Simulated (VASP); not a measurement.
# BaTiO3 (R3m) in VASP: single point with LDA

Aim: the single point of BaTiO3 with LDA.

Everything below comes from runs of VASP 6.6.1. Logs are shortened: lines on timing, memory, paths and dates and some standing lists are left out, and cuts for length are marked.

## Step 1: The cell of the first run

Symmetry: R3m, No. 160, trigonal system. The conventional cell has a = 5.737 Å, b = 5.737 Å, c = 7.108 Å, α = 90.00°, β = 90.00°, γ = 120.00°. Within 3.7 Å of Ba (site symmetry 3m) lie 12 O at 2.77 to 3.02 Å and 8 Ti at 3.46 to 3.65 Å. Ti (site symmetry 3m) has 6 O at 1.85 to 2.24 Å within 2.5 Å. O (site symmetry m) has 2 Ti at 1.85 to 2.24 Å within 2.5 Å.

## Step 2: Single point, LDA (13.51 Å³/atom)

Input file INCAR:

```
PREC = Accurate ; ENCUT = 600
EDIFF = 1E-6 ; ISMEAR = 0
SIGMA = 0.02 ; LREAL = False
LASPH = True ; NELM = 120
ALGO = Normal ; ISIF = 2
LWAVE = False ; LCHARG = False
NBANDS = 28 ; GGA_COMPAT = False
```

Input file KPOINTS:

```
regular mesh
0
Gamma
  6 6 6
```

Input file POSCAR:

```
BaTiO3
1.0
    2.8687278031      1.6562607693      2.3692121902
   -2.8687278031      1.6562607693      2.3692121902
    0.0000000000     -3.3125215388      2.3692121901
Ba Ti O
1 1 3
Direct
    0.0082946005      0.0082946005      0.0082946005
    0.5220646400      0.5220646400      0.5220646400
    0.4873771645      0.4873771645      0.9735864304
    0.4873771645      0.9735864304      0.4873771645
    0.9735864304      0.4873771645      0.4873771645
```

Potentials or basis: VASP PAW LDA potentials, release 64 (Ba_sv, Ti_sv, O).

Started as:

```console
$ cat potpaw_LDA.64/Ba_sv/POTCAR potpaw_LDA.64/Ti_sv/POTCAR potpaw_LDA.64/O/POTCAR > POTCAR
$ mpirun -np 1 vasp_std > vasp.out
```

OUTCAR:

```text
PREC = Accurate
   ENCUT = 600
   EDIFF = 1E-6
   ISMEAR = 0
   LREAL = False
   LASPH = True
   NELM = 120
   ISIF = 2

 ion  position               nearest neighbor table
   1  0.008  0.008  0.008-   3 2.77   4 2.77   5 2.77   3 2.87   3 2.87   5 2.87   4 2.87   4 2.87
                             5 2.87   3 3.02   4 3.02   5 3.02   2 3.46   2 3.49   2 3.49   2 3.49
   2  0.522  0.522  0.522-   4 1.85   5 1.85   3 1.85   4 2.24   5 2.24   3 2.24   1 3.46   1 3.49
                             1 3.49   1 3.49   1 3.55   1 3.55   1 3.55   1 3.65
   3  0.487  0.487  0.974-   2 1.85   2 2.24   1 2.77   1 2.87   1 2.87   1 3.02
   4  0.487  0.974  0.487-   2 1.85   2 2.24   1 2.77   1 2.87   1 2.87   1 3.02
   5  0.974  0.487  0.487-   2 1.85   2 2.24   1 2.77   1 2.87   1 2.87   1 3.02

  LATTYP: Found a trigonal (rhomboedric) cell.
 ALAT       =     4.0725870582
 COS(alpha) =     0.0076430239

  Lattice vectors:

 A1 = (   2.8687278031,   1.6562607693,   2.3692121902)
 A2 = (  -2.8687278031,   1.6562607693,   2.3692121902)
 A3 = (   0.0000000000,  -3.3125215388,   2.3692121901)

Analysis of symmetry for initial positions (statically):
=====================================================================
 Subroutine PRICEL returns:
 Original cell was already a primitive cell.

 Routine SETGRP: Setting up the symmetry group for a
 trigonal (rhombohedral) supercell.

 Subroutine GETGRP returns: Found  6 space group operations
 (whereof  6 operations were pure point group operations)
 out of a pool of 12 trial point group operations.

The static configuration has the point symmetry C_3v.

Analysis of symmetry for dynamics (positions and initial velocities):
=====================================================================
 Subroutine PRICEL returns:
 Original cell was already a primitive cell.

 Routine SETGRP: Setting up the symmetry group for a
 trigonal (rhombohedral) supercell.

 Subroutine GETGRP returns: Found  6 space group operations
 (whereof  6 operations were pure point group operations)
 out of a pool of 12 trial point group operations.

The dynamic configuration has the point symmetry C_3v.

 Subroutine INISYM returns: Found  6 space group operations
 (whereof  6 operations are pure point group operations),
 and found     1 'primitive' translations

----------------------------------------------------------------------------------------

                                     Primitive cell

  volume of cell :      67.5419

  direct lattice vectors                    reciprocal lattice vectors
     2.868727803  1.656260769  2.369212190     0.174293288  0.100628277  0.140693744
    -2.868727803  1.656260769  2.369212190    -0.174293288  0.100628277  0.140693744
     0.000000000 -3.312521539  2.369212190     0.000000000 -0.201256553  0.140693744

  length of vectors
     4.072587058  4.072587058  4.072587058     0.245558404  0.245558404  0.245558404

  position of ions in fractional coordinates (direct lattice)
     0.008294601  0.008294601  0.008294601
     0.522064640  0.522064640  0.522064640
     0.487377165  0.487377165  0.973586430
     0.487377165  0.973586430  0.487377165
     0.973586430  0.487377165  0.487377165

  ion indices of the primitive-cell ions
   primitive index   ion index
                 1           1
                 2           2
                 3           3
                 4           4
                 5           5

----------------------------------------------------------------------------------------

 KPOINTS: regular mesh

Automatic generation of k-mesh.
 Grid dimensions read from file:
 generate k-points for:    6    6    6

 Generating k-lattice:

  Cartesian coordinates                     Fractional coordinates (reciprocal lattice)
     0.029048881  0.016771379  0.023448957     0.166666667  0.000000000  0.000000000
    -0.029048881  0.016771379  0.023448957     0.000000000  0.166666667  0.000000000
     0.000000000 -0.033542759  0.023448957     0.000000000  0.000000000  0.166666667

  Length of vectors
     0.040926401  0.040926401  0.040926401

  Shift w.r.t. Gamma in fractional coordinates (k-lattice)
     0.000000000  0.000000000  0.000000000

 Subroutine IBZKPT returns following result:
 ===========================================

 Found     32 irreducible k-points:

 Following reciprocal coordinates:
            Coordinates               Weight
  0.000000  0.000000  0.000000      1.000000
  0.166667 -0.000000  0.000000      6.000000
  0.333333 -0.000000  0.000000      6.000000
  0.500000 -0.000000  0.000000      3.000000
  0.166667  0.166667  0.000000      6.000000
  0.333333  0.166667  0.000000     12.000000
[... 16 lines left out ...]
  0.500000  0.500000  0.166667      6.000000
 -0.333333  0.500000  0.166667     12.000000
 [... further k-points ...]
   k-points           NKPTS =     32   k-points in BZ     NKDIM =     32   number of bands    NBANDS=     28
   number of dos      NEDOS =    301   number of ions     NIONS =      5
   total plane-waves  NPLWV =  46656
   dimension x,y,z NGX =    36 NGY =   36 NGZ =   36
   dimension x,y,z NGXF=    72 NGYF=   72 NGZF=   72
   ions per type =               1   1   3
   NGX,Y,Z   is equivalent  to a cutoff of  14.70, 14.70, 14.70 a.u.
   NGXF,Y,Z  is equivalent  to a cutoff of  29.39, 29.39, 29.39 a.u.
 SYSTEM =  unknown system
   PREC   = accura    normal or accurate (medium, high low for compatibility)
   ISTART =      0    job   : 0-new  1-cont  2-samecut
   ICHARG =      2    charge: 1-file 2-atom 10-const
   ISPIN  =      1    spin polarized calculation?
   LNONCOLLINEAR =      F non collinear calculations
   LSORBIT =      F    spin-orbit coupling
   LASPH  =      T    aspherical Exc in radial PAW
   ENCUT  =  600.0 eV  44.10 Ry    6.64 a.u.   8.13  8.13  8.13*2*pi/ulx,y,z
   NELM   =    120;   NELMIN=  2; NELMDL= -5     # of ELM steps
   EDIFF  = 0.1E-05   stopping-criterion for ELM
   LREAL  =      F    real-space projection
   EDIFFG = 0.1E-04   stopping-criterion for IOM
   NSW    =      0    number of steps for IOM
   IBRION =     -1    ionic relax: 0-MD 1-quasi-New 2-CG
   NFREE  =      0    steps in history (QN), initial steepest desc. (CG)
   ISIF   =      2    stress and relaxation
   ISYM   =      2    0-nonsym 1-usesym 2-fastsym
   POTIM  = 0.5000    time-step for ionic-motion
   TEBEG  =    0.0;   TEEND  =   0.0 temperature during run
   PSTRESS=    0.0 pullay stress
   NELECT =      40.0000    total number of electrons
   NUPDOWN=      -1.0000    fix difference up-down
   EMIN   =  10.00;   EMAX   =-10.00  energy-range for DOS
   EFERMI =   0.00;   METHOD = LEGACY
   ISMEAR =     0;   SIGMA  =   0.02  broadening in eV -4-tet -1-fermi 0-gaus
   EFERMI_NEDOS =   21; number of points for ismear=-14 and -15
   IALGO  =     38    algorithm
   IMIX   =      4    mixing-type and parameters
     AMIX     =   0.40;   BMIX     =  1.00
     AMIX_MAG =   1.60;   BMIX_MAG =  1.00
  volume/ion in A,a.u.               =      13.51        91.16
  Fermi-wavevector in a.u.,A,eV,Ry     =   1.374792  2.597981 25.715742  1.890054
  Thomas-Fermi vector in A             =   2.500187
   LORBIT       =      0    0 simple, 1 ext, 2 COOP (PROOUT), +10 PAW based schemes
   GGA     = CA    functional components
   LHFCALC =     F    Hartree Fock is set to
   AEXX    =    0.0000 exact exchange contribution
   IVDW    =     0    specifies the selected vdW correction
   LEPSILON=     F    determine dielectric tensor
   LRPA    =     F    only Hartree local field effects (RPA)
 non-spin polarized calculation
 Gauss-broadening in eV      SIGMA  =   0.02
  energy-cutoff  :      600.00
  volume of cell :       67.54
 maximum number of plane-waves:      2284
 NGX is ok and might be reduce to    36

 number of electron      39.9999988 magnetization

 Free energy of the ion-electron system (eV)
  ---------------------------------------------------
  ext. energy  EPLUGINS =         0.00000000
  ---------------------------------------------------
  free energy    TOTEN  =       -44.01347122 eV

  energy without entropy =      -44.01347122  energy(sigma->0) =      -44.01347122

 E-fermi :   3.1083     XC(G=0): -11.4389

 val. band max:        3.0124456510   @ k =   0.5000   0.5000   0.5000
 cond. band min:       5.7453573872   @ k =   0.1667  -0.0000   0.0000
 fundamental gap:      2.7329117362
 Fermi energy:         3.1082610755

 k-point     1 :       0.0000    0.0000    0.0000
  band No.  band energies     occupation
      1     -52.4207      2.00000
      2     -29.0980      2.00000
      3     -29.0980      2.00000
      4     -29.0835      2.00000
      5     -21.7324      2.00000
      6     -13.3303      2.00000
[... 20 lines left out ...]
     27       7.9543      0.00000
     28       9.6320      0.00000

 k-point     2 :       0.1667   -0.0000    0.0000
  band No.  band energies     occupation
      1     -52.4205      2.00000
      2     -29.1066      2.00000
      3     -29.0975      2.00000
      4     -29.0853      2.00000
      5     -21.7095      2.00000
      6     -13.3428      2.00000
[... 20 lines left out ...]
     27       8.4358      0.00000
     28      10.2758      0.00000

 k-point     3 :       0.3333   -0.0000    0.0000
  band No.  band energies     occupation
      1     -52.4201      2.00000
      2     -29.1268      2.00000
      3     -29.0967      2.00000
      4     -29.0858      2.00000
      5     -21.6630      2.00000
      6     -13.4353      2.00000
[... 20 lines left out ...]
     27       9.5515      0.00000
     28      11.1452      0.00000

 k-point     4 :       0.5000   -0.0000    0.0000
  band No.  band energies     occupation
      1     -52.4199      2.00000
      2     -29.1373      2.00000
      3     -29.0962      2.00000
      4     -29.0856      2.00000
      5     -21.6394      2.00000
      6     -13.5023      2.00000
[... 20 lines left out ...]
     27      10.2459      0.00000
     28      11.0778      0.00000

 k-point     5 :       0.1667    0.1667    0.0000
  band No.  band energies     occupation
      1     -52.4203      2.00000
      2     -29.1080      2.00000
      3     -29.1032      2.00000
      4     -29.0879      2.00000
      5     -21.6889      2.00000
      6     -13.3179      2.00000
[... 20 lines left out ...]
     27       8.9288      0.00000
     28      10.5916      0.00000

 k-point     6 :       0.3333    0.1667    0.0000
  band No.  band energies     occupation
      1     -52.4199      2.00000
      2     -29.1262      2.00000
      3     -29.1040      2.00000
      4     -29.0884      2.00000
      5     -21.6463      2.00000
      6     -13.3435      2.00000
[... 463 lines left out ...]
      5     -21.5958      2.00000
      6     -13.0828      2.00000
[... 20 lines left out ...]
     27      10.7944      0.00000
     28      11.1937      0.00000

 k-point    22 :      -0.1667    0.3333    0.1667
  band No.  band energies     occupation
      1     -52.4197      2.00000
      2     -29.1260      2.00000
      3     -29.1072      2.00000
      4     -29.0951      2.00000
      5     -21.6292      2.00000
      6     -13.2519      2.00000
[... 20 lines left out ...]
     27      10.2174      0.00000
     28      11.0601      0.00000

 k-point    23 :       0.5000    0.5000    0.1667
  band No.  band energies     occupation
      1     -52.4189      2.00000
      2     -29.1377      2.00000
      3     -29.1295      2.00000
      4     -29.0984      2.00000
      5     -21.5641      2.00000
      6     -12.8383      2.00000
[... 20 lines left out ...]
     27      11.1999      0.00000
     28      11.5544      0.00000

 k-point    24 :      -0.3333    0.5000    0.1667
  band No.  band energies     occupation
      1     -52.4191      2.00000
      2     -29.1356      2.00000
      3     -29.1224      2.00000
      4     -29.0984      2.00000
      5     -21.5792      2.00000
      6     -13.0084      2.00000
[... 20 lines left out ...]
     27      10.8634      0.00000
     28      11.3576      0.00000

 [... further k-points ...]
[... 5 lines left out ...]
  --------------------------------------------------------------------------------------
  -------------------------------------------------------------------------------------
  Total       -3.3656414     -3.3656414     -3.4723193      0.0000000      0.0000000      0.0000000
  in kB      -79.8371748    -79.8371748    -82.3677065      0.0000000      0.0000000      0.0000000
  external PRESSURE =     -80.6806854 kB  Pullay stress =       0.0000000 kB

 VOLUME and BASIS-vectors are now :
 -----------------------------------------------------------------------------
  energy-cutoff  :      600.00
  volume of cell :       67.54
      direct lattice vectors                 reciprocal lattice vectors
     2.868727803  1.656260769  2.369212190     0.174293288  0.100628277  0.140693744
    -2.868727803  1.656260769  2.369212190    -0.174293288  0.100628277  0.140693744
     0.000000000 -3.312521539  2.369212190     0.000000000 -0.201256553  0.140693744

 POSITION                                       TOTAL-FORCE (eV/Angst)
 -----------------------------------------------------------------------------------
      0.00000     -0.00000      0.05896         0.000000      0.000000     -0.061256
      0.00000     -0.00000      3.71065         0.000000      0.000000     -0.160918
      0.00000     -1.61058      4.61603         0.000000     -0.070405      0.074058
     -1.39480      0.80529      4.61603        -0.060972      0.035202      0.074058
      1.39480      0.80529      4.61603         0.060972      0.035202      0.074058
 -----------------------------------------------------------------------------------
    total drift:                                0.000000      0.000002      0.002035

  FREE ENERGIE OF THE ION-ELECTRON SYSTEM (eV)
  ---------------------------------------------------
  free  energy   TOTEN  =       -44.0134712151 eV

  energy  without entropy=      -44.0134712151  energy(sigma->0) =      -44.01347122
```

Run time: 99 s. Hardware: 1 thread of Intel Xeon 8481C, shared host; peak memory 0.22 GiB.

Results:

| Quantity | Value |
| --- | --- |
| Free energy | -44.0135 eV |
| Pressure | -8.1 GPa |
| Largest force | 0.161 eV/Å |
| Band gap on the k mesh | 2.73 eV (least direct gap 3.33 eV) |

Forces in eV/Å, atoms in the order of the input:
```
Ba   0.000  0.000 -0.061
Ti   0.000  0.000 -0.161
O    0.000 -0.070  0.074
O   -0.061  0.035  0.074
O    0.061  0.035  0.074
```

Levels at points of the mesh, in eV from the valence-band top:
| k point | band 16 | band 17 | band 18 | band 19 | band 20 | band 21 | band 22 | band 23 | band 24 | band 25 |
| --- | --- | --- | --- | --- | --- | --- | --- | --- | --- | --- |
| (0.00, 0.00, 0.00) | -1.46 | -0.98 | -0.82 | -0.63 | -0.63 | 2.74 | 2.74 | 2.95 | 4.69 | 4.69 |
| (0.50, 0.00, 0.00) | -2.06 | -1.67 | -1.49 | -1.13 | -0.91 | 2.89 | 3.79 | 3.98 | 4.64 | 5.94 |
| (0.50, 0.50, 0.00) | -2.63 | -1.55 | -0.92 | -0.82 | -0.09 | 3.89 | 3.92 | 4.19 | 4.96 | 7.49 |
| (0.50, 0.50, 0.50) | -2.39 | -2.31 | -0.05 | -0.05 | 0.00 | 4.18 | 4.46 | 4.46 | 6.28 | 6.28 |

Caveat: the cell stands under tension; spin-orbit coupling is left out, which moves the levels of the heavy elements.
